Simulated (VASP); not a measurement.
Set up this calculation in VASP 6.6.1, as the native input.

- Task: single point
- Functional: LDA
- Potentials or basis: VASP PAW LDA potentials, release 64 (B, N)
- Cutoff: 600 eV
- k mesh: 12 × 12 × 6
- Occupations: gaussian, width 0.05 eV
- Spin: no spin polarisation
- Dipole correction: no
- Further INCAR settings: ALGO = Normal; EDIFF = 1e-06; NBANDS = 16

The structure of BN lies in POSCAR:

```
BN
1.0
    2.6638252772      0.0000000000      0.0000000000
   -1.3319126386      2.3069403613      0.0000000000
    0.0000000000      0.0000000000      3.7464038698
B N
2 2
Direct
    0.6666666667      0.3333333333      1.0176718777
    0.3333333333      0.6666666667      0.5176718777
    0.6666666667      0.3333333333      0.6252912690
    0.3333333333      0.6666666667      0.1252912690
```

This cell differs from its parent crystal: atoms shifted along a free coordinate, c/a of the conventional cell at fixed volume 1.4064.

One way to write it, as run:

INCAR

```
SYSTEM = BN
PREC = Accurate
ENCUT = 600
EDIFF = 1E-6
ISMEAR = 0
SIGMA = 0.05
LREAL = .FALSE.
LASPH = .TRUE.
NELM = 120
ALGO = Normal
ISIF = 2
LWAVE = .FALSE.
LCHARG = .FALSE.
NBANDS = 16
GGA_COMPAT = .FALSE.
```

KPOINTS

```
regular mesh
0
G
  12 12 6
  0 0 0
```

Potentials or basis: VASP PAW LDA potentials, release 64 (B, N).

The run is started by

```console
$ cat potpaw_LDA.64/B/POTCAR potpaw_LDA.64/N/POTCAR > POTCAR
$ mpirun -np 1 vasp_std > vasp.out
```

Results of the run:

* Pressure: 9.5 GPa
* Largest force: 0.632 eV/Å
* Band gap on the k mesh: 4.62 eV (least direct gap 6.38 eV)

Caveat: the stress differs along the axes, from -43 to 114 GPa.

Wall time 19 s on 1 thread of Intel Xeon 8481C (shared host), peak memory 0.15 GiB.
